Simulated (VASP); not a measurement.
Al2Cu: single point with LDA

Al2Cu:

```xyz
3
Lattice="4.0513 0.0000 0.0000 0.0000 4.0513 0.0000 0.0000 0.0000 2.8082" Properties=species:S:1:pos:R:3 pbc="T T T"
Al    2.0257    0.0000    1.4041
Al    0.0000    2.0257    1.4041
Cu    0.0000    0.0000    0.0000
```

```json
{"Program": "VASP 6.6.1", "Task": "single point", "Functional": "LDA", "Potentials or basis": "VASP PAW LDA potentials, release 64 (Al, Cu)", "Cutoff": "520 eV", "k mesh": "14 × 14 × 20", "Occupations": "gaussian, width 0.1 eV", "Spin": "no spin polarisation"}
```

| Quantity | Value |
| --- | --- |
| Pressure | -0.1 GPa |
| Band gap on the k mesh | zero (an odd number of electrons rules out a gap without spin polarisation) |

Levels at points of the mesh, in eV from the Fermi level:
| k point | band 5 | band 6 | band 7 | band 8 | band 9 | band 10 | band 11 | band 12 | band 13 | band 14 |
| --- | --- | --- | --- | --- | --- | --- | --- | --- | --- | --- |
| (0.00, 0.00, 0.00) | -4.28 | -4.28 | -2.54 | -2.54 | -0.08 | 0.83 | 6.21 | 6.21 | 6.55 | 7.13 |
| (0.50, 0.00, 0.00) | -4.61 | -4.31 | -4.28 | -1.21 | 1.56 | 1.69 | 1.93 | 7.95 | 8.44 | 9.53 |
| (0.50, 0.50, 0.00) | -4.66 | -4.48 | -4.30 | -4.30 | -2.54 | 8.66 | 8.66 | 9.84 | 10.08 | 10.23 |
| (0.00, 0.00, 0.50) | -5.06 | -4.31 | -3.10 | 2.55 | 2.72 | 2.72 | 2.73 | 2.73 | 3.20 | 4.01 |
| (0.50, 0.00, 0.50) | -4.40 | -4.39 | -3.17 | -2.51 | -1.64 | 3.81 | 4.00 | 4.61 | 5.20 | 6.15 |
| (0.50, 0.50, 0.50) | -4.15 | -3.55 | -2.36 | -2.36 | -0.83 | -0.82 | 0.11 | 0.11 | 2.42 | 11.92 |

It took 11 min on 1 thread of Intel Xeon 8259CL, on a shared host, peak memory 0.34 GiB.
